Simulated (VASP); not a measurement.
# Co (Fm-3m) in VASP: further runs, part 2 of 2

VASP 6.6.1. The steps go on from the part before.

## 3. Single point, LDA (volume scaled by 0.92)

Contents of INCAR:

```
SYSTEM = Co
PREC = Accurate ; ENCUT = 520
EDIFF = 1E-6 ; ISMEAR = -1
SIGMA = 0.1 ; LREAL = .FALSE.
LASPH = .TRUE. ; NELM = 100
ALGO = Normal ; ISIF = 2
LWAVE = .FALSE. ; LCHARG = .FALSE.
NBANDS = 10
```

Contents of KPOINTS:

```
regular mesh
0
G
  18 18 18
  0 0 0
```

Contents of POSCAR:

```
Co
1.0
    0.0000000000      1.6413502762      1.6413502762
    1.6413502762      0.0000000000      1.6413502762
    1.6413502762      1.6413502762      0.0000000000
Co
1
Direct
    0.0000000000      0.0000000000      0.0000000000
```

Potentials or basis: VASP PAW LDA potentials, release 64 (Co).

On the command line:

```sh
$ cat potpaw_LDA.64/Co/POTCAR > POTCAR
$ mpirun -np 1 vasp_std > vasp.out
```

OUTCAR:

```text
SYSTEM = Co
   PREC = Accurate
   ENCUT = 520
   EDIFF = 1E-6
   ISMEAR = -1
   LREAL = .FALSE.
   LASPH = .TRUE.
   NELM = 100
   ISIF = 2

 ion  position               nearest neighbor table
   1  0.000  0.000  0.000-

  LATTYP: Found a face centered cubic cell.
 ALAT       =     3.2827005524

  Lattice vectors:

 A1 = (   0.0000000000,   1.6413502762,   1.6413502762)
 A2 = (   1.6413502762,   0.0000000000,   1.6413502762)
 A3 = (   1.6413502762,   1.6413502762,   0.0000000000)

Analysis of symmetry for initial positions (statically):
=====================================================================
 Subroutine PRICEL returns:
 Original cell was already a primitive cell.

 Routine SETGRP: Setting up the symmetry group for a
 face centered cubic supercell.

 Subroutine GETGRP returns: Found 48 space group operations
 (whereof 48 operations were pure point group operations)
 out of a pool of 48 trial point group operations.

The static configuration has the point symmetry O_h .

Analysis of symmetry for dynamics (positions and initial velocities):
=====================================================================
 Subroutine PRICEL returns:
 Original cell was already a primitive cell.

 Routine SETGRP: Setting up the symmetry group for a
 face centered cubic supercell.

 Subroutine GETGRP returns: Found 48 space group operations
 (whereof 48 operations were pure point group operations)
 out of a pool of 48 trial point group operations.

The dynamic configuration has the point symmetry O_h .

 Subroutine INISYM returns: Found 48 space group operations
 (whereof 48 operations are pure point group operations),
 and found     1 'primitive' translations

----------------------------------------------------------------------------------------

                                     Primitive cell

[... 105 lines left out ...]
   IALGO  =     38    algorithm
   IMIX   =      4    mixing-type and parameters
     AMIX     =   0.40;   BMIX     =  1.00
     AMIX_MAG =   1.60;   BMIX_MAG =  1.00
  volume/ion in A,a.u.               =       8.84        59.68
  Fermi-wavevector in a.u.,A,eV,Ry     =   1.646687  3.111787 36.893261  2.711578
  Thomas-Fermi vector in A             =   2.736273
   LORBIT       =      0    0 simple, 1 ext, 2 COOP (PROOUT), +10 PAW based schemes
   GGA     = CA    functional components
   LHFCALC =     F    Hartree Fock is set to
   AEXX    =    0.0000 exact exchange contribution
   IVDW    =     0    specifies the selected vdW correction
   LEPSILON=     F    determine dielectric tensor
   LRPA    =     F    only Hartree local field effects (RPA)
 non-spin polarized calculation
  energy-cutoff  :      520.00
  volume of cell :        8.84
 maximum number of plane-waves:       259
 NGX is ok and might be reduce to    18
   NGX =  9   NGY =  9   NGZ =  9

 number of electron       8.9999996 magnetization

 Free energy of the ion-electron system (eV)
  ---------------------------------------------------
  ext. energy  EPLUGINS =         0.00000000
  ---------------------------------------------------
  free energy    TOTEN  =        -8.02822915 eV

  energy without entropy =       -7.96901807  energy(sigma->0) =       -7.99862361

 E-fermi :  13.2347     XC(G=0): -14.9969

 val. band max:       13.2322827508   @ k =  -0.3333   0.1667   0.0556
 cond. band min:      13.2518558693   @ k =   0.5000   0.2222   0.1111
 fundamental gap:      0.0195731185
 Fermi energy:        13.2347306065

 k-point     1 :       0.0000    0.0000    0.0000
  band No.  band energies     occupation
      1       3.1111      2.00000
      2      10.7926      2.00000
      3      10.7926      2.00000
      4      10.7926      2.00000
      5      12.5362      1.99815
      6      12.5362      1.99815
      7      37.9516      0.00000
      8      44.0252      0.00000
      9      44.0252      0.00000
     10      44.0252      0.00000
[... 287 lines left out ...]
 k-point    24 :      -0.2222    0.0556    0.0000
  band No.  band energies     occupation
      1       5.6190      2.00000
      2      10.1707      2.00000
      3      11.0997      2.00000
      4      11.1808      2.00000
      5      12.3840      1.99960
      6      12.8985      1.93300
      7      31.2484      0.00000
      8      37.7498      0.00000
      9      41.8892      0.00000
     10      44.9286      0.00000

 [... further k-points ...]
[... 5 lines left out ...]
  --------------------------------------------------------------------------------------
  -------------------------------------------------------------------------------------
  Total        1.6698250      1.6698250      1.6698250      0.0000000     -0.0000000     -0.0000000
  in kB      302.5155731    302.5155731    302.5155731      0.0000000     -0.0000000     -0.0000000
  external PRESSURE =     302.5155731 kB  Pullay stress =       0.0000000 kB

 VOLUME and BASIS-vectors are now :
 -----------------------------------------------------------------------------
  energy-cutoff  :      520.00
  volume of cell :        8.84
      direct lattice vectors                 reciprocal lattice vectors
     0.000000000  1.641350276  1.641350276    -0.304627237  0.304627237  0.304627237
     1.641350276  0.000000000  1.641350276     0.304627237 -0.304627237  0.304627237
     1.641350276  1.641350276  0.000000000     0.304627237  0.304627237 -0.304627237

 POSITION                                       TOTAL-FORCE (eV/Angst)
 -----------------------------------------------------------------------------------
      0.00000      0.00000      0.00000         0.000000     -0.000000      0.000000
 -----------------------------------------------------------------------------------
    total drift:                                0.000000     -0.000000     -0.000000

  FREE ENERGIE OF THE ION-ELECTRON SYSTEM (eV)
  ---------------------------------------------------
  free  energy   TOTEN  =        -8.0282291470 eV

  energy  without entropy=       -7.9690180713  energy(sigma->0) =       -7.99862361
```

OSZICAR:

```text
N       E                     dE             d eps       ncg     rms          rms(c)
DAV:   1     0.217038794086E+02    0.21704E+02   -0.41528E+03  3950   0.113E+03
DAV:   2    -0.857028866656E+01   -0.30274E+02   -0.28752E+02  4006   0.159E+02
DAV:   3    -0.929297053658E+01   -0.72268E+00   -0.71972E+00  4380   0.305E+01
DAV:   4    -0.930112979749E+01   -0.81593E-02   -0.81572E-02  4468   0.283E+00
DAV:   5    -0.930132901144E+01   -0.19921E-03   -0.19921E-03  4786   0.403E-01    0.130E+01
DAV:   6    -0.818109381726E+01    0.11202E+01   -0.11182E+01  4362   0.535E+01    0.306E+00
DAV:   7    -0.805551088499E+01    0.12558E+00   -0.84238E-01  4364   0.146E+01    0.195E+00
DAV:   8    -0.803095700394E+01    0.24554E-01   -0.20912E-02  5758   0.137E+00    0.540E-01
DAV:   9    -0.802821705947E+01    0.27399E-02   -0.15675E-03  5718   0.317E-01    0.468E-02
DAV:  10    -0.802822712532E+01   -0.10066E-04   -0.20414E-05  5680   0.402E-02    0.266E-02
DAV:  11    -0.802822914377E+01   -0.20185E-05   -0.35243E-07  2708   0.844E-03    0.324E-03
DAV:  12    -0.802822914704E+01   -0.32644E-08   -0.22496E-08  2078   0.158E-03
   1 F= -.80282291E+01 E0= -.79986236E+01  d E =-.592111E-01
```

stdout:

```text
POSCAR found type information on POSCAR Co
 POSCAR found :  1 types and       1 ions
 scaLAPACK will be used
 LDA part: xc-table for (Slater(with rela. corr.)+CA(PZ))
 , standard interpolation
 POSCAR, INCAR and KPOINTS ok, starting setup
 FFT: planning ... GRIDC
 FFT: planning ... GRID_SOFT
 FFT: planning ... GRID
 WAVECAR not read
 entering main loop
```

Run time: 10 s. Hardware: 1 thread of Intel Xeon Platinum 8375C at 2.90GHz (Ice Lake), shared host; peak memory 0.13 GiB.

What came out:

* Free energy: -8.0282 eV
* Pressure: 30.3 GPa

Levels at points of the mesh, in eV from the Fermi level:
```tsv
k point	band 1	band 2	band 3	band 4	band 5	band 6	band 7	band 8	band 9
(0.00, 0.00, 0.00)	-10.12	-2.44	-2.44	-2.44	-0.70	-0.70	24.72	30.79	30.79
(0.50, 0.00, 0.00)	-5.89	-2.52	-2.52	-0.24	0.44	0.44	8.63	23.26	28.88
(0.50, 0.50, 0.00)	-5.99	-5.23	0.44	0.72	0.72	3.11	12.41	17.25	17.25
```

Caveat: the run has no spin polarisation. Spin polarisation is off, so any magnetic state and its effect on volume and gap are missing.

## 4. Single point, LDA (volume scaled by 0.96)

Contents of INCAR:

```
PREC     = Accurate       # precision mode
ENCUT    = 520            # plane-wave cutoff, eV
EDIFF    = 1E-6           # SCF threshold, eV
ISMEAR   = -1             # smearing method
SIGMA    = 0.1            # smearing width, eV
LREAL    = False          # projectors in reciprocal space
LASPH    = True           # aspherical terms in the spheres
NELM     = 100            # most SCF steps
ALGO     = Normal         # electronic algorithm
ISIF     = 2              # what is computed and relaxed
LWAVE    = False          # write WAVECAR
LCHARG   = True           # write CHGCAR
GGA      = CA             # functional
LELF     = True           # ELF
LVHAR    = True         
NBANDS   = 10             # bands
```

Contents of KPOINTS:

```
Automatic mesh
0
Gamma
  18 18 18
```

Contents of POSCAR:

```
Co
1.0
    0.0000000000      1.6648013056      1.6648013056
    1.6648013056      0.0000000000      1.6648013056
    1.6648013056      1.6648013056      0.0000000000
Co
1
Direct
    0.0000000000      0.0000000000      0.0000000000
```

Potentials or basis: VASP PAW LDA potentials, release 64 (Co).

On the command line:

```sh
$ cat potpaw_LDA.64/Co/POTCAR > POTCAR
$ mpirun -np 1 vasp_std > vasp.out
```

OUTCAR:

```text
PREC = Accurate
   ENCUT = 520
   EDIFF = 1E-6
   ISMEAR = -1
   LREAL = False
   LASPH = True
   NELM = 100
   ISIF = 2
   GGA = CA

 ion  position               nearest neighbor table
   1  0.000  0.000  0.000-

  LATTYP: Found a face centered cubic cell.
 ALAT       =     3.3296026112

  Lattice vectors:

 A1 = (   0.0000000000,   1.6648013056,   1.6648013056)
 A2 = (   1.6648013056,   0.0000000000,   1.6648013056)
 A3 = (   1.6648013056,   1.6648013056,   0.0000000000)

Analysis of symmetry for initial positions (statically):
=====================================================================
 Subroutine PRICEL returns:
 Original cell was already a primitive cell.

 Routine SETGRP: Setting up the symmetry group for a
 face centered cubic supercell.

 Subroutine GETGRP returns: Found 48 space group operations
 (whereof 48 operations were pure point group operations)
 out of a pool of 48 trial point group operations.

The static configuration has the point symmetry O_h .

Analysis of symmetry for dynamics (positions and initial velocities):
=====================================================================
 Subroutine PRICEL returns:
 Original cell was already a primitive cell.

 Routine SETGRP: Setting up the symmetry group for a
 face centered cubic supercell.

 Subroutine GETGRP returns: Found 48 space group operations
 (whereof 48 operations were pure point group operations)
 out of a pool of 48 trial point group operations.

The dynamic configuration has the point symmetry O_h .

 Subroutine INISYM returns: Found 48 space group operations
 (whereof 48 operations are pure point group operations),
 and found     1 'primitive' translations

----------------------------------------------------------------------------------------

                                     Primitive cell

  volume of cell :       9.2282

  direct lattice vectors                    reciprocal lattice vectors
     0.000000000  1.664801306  1.664801306    -0.300336141  0.300336141  0.300336141
     1.664801306  0.000000000  1.664801306     0.300336141 -0.300336141  0.300336141
     1.664801306  1.664801306  0.000000000     0.300336141  0.300336141 -0.300336141

  length of vectors
     2.354384585  2.354384585  2.354384585     0.520197456  0.520197456  0.520197456

  position of ions in fractional coordinates (direct lattice)
     0.000000000  0.000000000  0.000000000

  ion indices of the primitive-cell ions
   primitive index   ion index
                 1           1

----------------------------------------------------------------------------------------

 KPOINTS: Automatic mesh

Automatic generation of k-mesh.
 Grid dimensions read from file:
 generate k-points for:   18   18   18

 Generating k-lattice:

  Cartesian coordinates                     Fractional coordinates (reciprocal lattice)
    -0.016685341  0.016685341  0.016685341     0.055555556  0.000000000  0.000000000
     0.016685341 -0.016685341  0.016685341     0.000000000  0.055555556  0.000000000
     0.016685341  0.016685341 -0.016685341     0.000000000  0.000000000  0.055555556

  Length of vectors
     0.028899859  0.028899859  0.028899859

  Shift w.r.t. Gamma in fractional coordinates (k-lattice)
     0.000000000  0.000000000  0.000000000

 Subroutine IBZKPT returns following result:
 ===========================================

 Found    195 irreducible k-points:

 Following reciprocal coordinates:
            Coordinates               Weight
  0.000000  0.000000  0.000000      1.000000
  0.055556  0.000000  0.000000      8.000000
  0.111111  0.000000  0.000000      8.000000
  0.166667  0.000000  0.000000      8.000000
  0.222222  0.000000  0.000000      8.000000
  0.277778  0.000000  0.000000      8.000000
[... 16 lines left out ...]
 -0.277778  0.055556  0.000000     24.000000
 -0.222222  0.055556  0.000000     24.000000
 [... further k-points ...]
   k-points           NKPTS =    195   k-points in BZ     NKDIM =    195   number of bands    NBANDS=     10
   number of dos      NEDOS =    301   number of ions     NIONS =      1
   total plane-waves  NPLWV =   5832
   dimension x,y,z NGX =    18 NGY =   18 NGZ =   18
   dimension x,y,z NGXF=    36 NGYF=   36 NGZF=   36
   ions per type =               1
   NGX,Y,Z   is equivalent  to a cutoff of  12.71, 12.71, 12.71 a.u.
   NGXF,Y,Z  is equivalent  to a cutoff of  25.42, 25.42, 25.42 a.u.
 SYSTEM =  unknown system
   PREC   = accura    normal or accurate (medium, high low for compatibility)
   ISTART =      0    job   : 0-new  1-cont  2-samecut
   ICHARG =      2    charge: 1-file 2-atom 10-const
   ISPIN  =      1    spin polarized calculation?
   LNONCOLLINEAR =      F non collinear calculations
   LSORBIT =      F    spin-orbit coupling
   LASPH  =      T    aspherical Exc in radial PAW
   ENCUT  =  520.0 eV  38.22 Ry    6.18 a.u.   4.38  4.38  4.38*2*pi/ulx,y,z
   NELM   =    100;   NELMIN=  2; NELMDL= -5     # of ELM steps
   EDIFF  = 0.1E-05   stopping-criterion for ELM
   LREAL  =      F    real-space projection
   EDIFFG = 0.1E-04   stopping-criterion for IOM
   NSW    =      0    number of steps for IOM
   IBRION =     -1    ionic relax: 0-MD 1-quasi-New 2-CG
   NFREE  =      0    steps in history (QN), initial steepest desc. (CG)
   ISIF   =      2    stress and relaxation
   ISYM   =      2    0-nonsym 1-usesym 2-fastsym
   POTIM  = 0.5000    time-step for ionic-motion
   TEBEG  =    0.0;   TEEND  =   0.0 temperature during run
   PSTRESS=    0.0 pullay stress
   NELECT =       9.0000    total number of electrons
   NUPDOWN=      -1.0000    fix difference up-down
   EMIN   =  10.00;   EMAX   =-10.00  energy-range for DOS
   EFERMI =   0.00;   METHOD = LEGACY
   ISMEAR =    -1;   SIGMA  =   0.10  broadening in eV -4-tet -1-fermi 0-gaus
   EFERMI_NEDOS =   21; number of points for ismear=-14 and -15
   IALGO  =     38    algorithm
   IMIX   =      4    mixing-type and parameters
     AMIX     =   0.40;   BMIX     =  1.00
     AMIX_MAG =   1.60;   BMIX_MAG =  1.00
  volume/ion in A,a.u.               =       9.23        62.27
  Fermi-wavevector in a.u.,A,eV,Ry     =   1.623491  3.067953 35.861196  2.635724
  Thomas-Fermi vector in A             =   2.716933
   LORBIT       =      0    0 simple, 1 ext, 2 COOP (PROOUT), +10 PAW based schemes
   GGA     = CA    functional components
   LHFCALC =     F    Hartree Fock is set to
   AEXX    =    0.0000 exact exchange contribution
   IVDW    =     0    specifies the selected vdW correction
   LEPSILON=     F    determine dielectric tensor
   LRPA    =     F    only Hartree local field effects (RPA)
 non-spin polarized calculation
  energy-cutoff  :      520.00
  volume of cell :        9.23
 maximum number of plane-waves:       265
 NGX is ok and might be reduce to    18
   NGX =  9   NGY =  9   NGZ =  9

 number of electron       8.9999997 magnetization

 Free energy of the ion-electron system (eV)
  ---------------------------------------------------
  ext. energy  EPLUGINS =         0.00000000
  ---------------------------------------------------
  free energy    TOTEN  =        -8.07921386 eV

  energy without entropy =       -8.01567913  energy(sigma->0) =       -8.04744649

 E-fermi :  12.4556     XC(G=0): -14.7315

 val. band max:       12.4482532293   @ k =  -0.3889   0.5000   0.1111
 cond. band min:      12.4558166820   @ k =  -0.3333   0.1667   0.0556
 fundamental gap:      0.0075634527
 Fermi energy:        12.4555823505

 k-point     1 :       0.0000    0.0000    0.0000
  band No.  band energies     occupation
      1       2.6344      2.00000
      2      10.1643      2.00000
      3      10.1643      2.00000
      4      10.1643      2.00000
      5      11.8016      1.99711
      6      11.8016      1.99711
      7      36.8708      0.00000
      8      42.6029      0.00000
      9      42.6029      0.00000
     10      42.6029      0.00000

 k-point     2 :       0.0556    0.0000    0.0000
  band No.  band energies     occupation
      1       2.7743      2.00000
      2      10.1141      2.00000
      3      10.2039      2.00000
      4      10.2039      2.00000
      5      11.7824      1.99762
      6      11.7824      1.99762
      7      36.7340      0.00000
      8      41.0247      0.00000
      9      42.4702      0.00000
     10      42.4702      0.00000
[... 274 lines left out ...]
 k-point    24 :      -0.2222    0.0556    0.0000
  band No.  band energies     occupation
      1       5.0761      2.00000
      2       9.5761      2.00000
      3      10.4546      2.00000
      4      10.5311      2.00000
      5      11.6617      1.99929
      6      12.1423      1.91641
      7      29.9475      0.00000
      8      36.5140      0.00000
      9      40.4137      0.00000
     10      43.3468      0.00000

 [... further k-points ...]
[... 5 lines left out ...]
  --------------------------------------------------------------------------------------
  -------------------------------------------------------------------------------------
  Total        0.7428685      0.7428685      0.7428685      0.0000000      0.0000000      0.0000000
  in kB      128.9749257    128.9749257    128.9749257      0.0000000      0.0000000      0.0000000
  external PRESSURE =     128.9749257 kB  Pullay stress =       0.0000000 kB

 VOLUME and BASIS-vectors are now :
 -----------------------------------------------------------------------------
  energy-cutoff  :      520.00
  volume of cell :        9.23
      direct lattice vectors                 reciprocal lattice vectors
     0.000000000  1.664801306  1.664801306    -0.300336141  0.300336141  0.300336141
     1.664801306  0.000000000  1.664801306     0.300336141 -0.300336141  0.300336141
     1.664801306  1.664801306  0.000000000     0.300336141  0.300336141 -0.300336141

 POSITION                                       TOTAL-FORCE (eV/Angst)
 -----------------------------------------------------------------------------------
      0.00000      0.00000      0.00000         0.000000      0.000000     -0.000000
 -----------------------------------------------------------------------------------
    total drift:                                0.000000     -0.000000     -0.000000

  FREE ENERGIE OF THE ION-ELECTRON SYSTEM (eV)
  ---------------------------------------------------
  free  energy   TOTEN  =        -8.0792138587 eV

  energy  without entropy=       -8.0156791269  energy(sigma->0) =       -8.04744649
```

Wall time 10 s (1 thread of Intel Xeon Platinum 8375C at 2.90GHz (Ice Lake), shared host); peak memory 0.13 GiB.

What came out:

- Free energy: -8.0792 eV
- Pressure: 12.9 GPa

Caveat: the run has no spin polarisation. Spin polarisation is off, so any magnetic state and its effect on volume and gap are missing.

## 5. The runs side by side

```tsv
cell	gap on the mesh (eV)	pressure (GPa)
a = 2.287 Å, angles 60.0°, 1 atom	none	52.2
a = 2.321 Å, angles 60.0°, 1 atom	none	30.3
a = 2.354 Å, angles 60.0°, 1 atom	none	12.9
```

Alike in all rows: task single point; level LDA; potentials or basis VASP PAW LDA potentials, release 64 (Co); no spin polarisation; k mesh 18 × 18 × 18; cutoff (eV) 520; smearing fermi-dirac 0.1 eV.

Caveats: the run has no spin polarisation.

Total energies depend on the potentials used, so only differences within one code and one set of settings carry meaning.
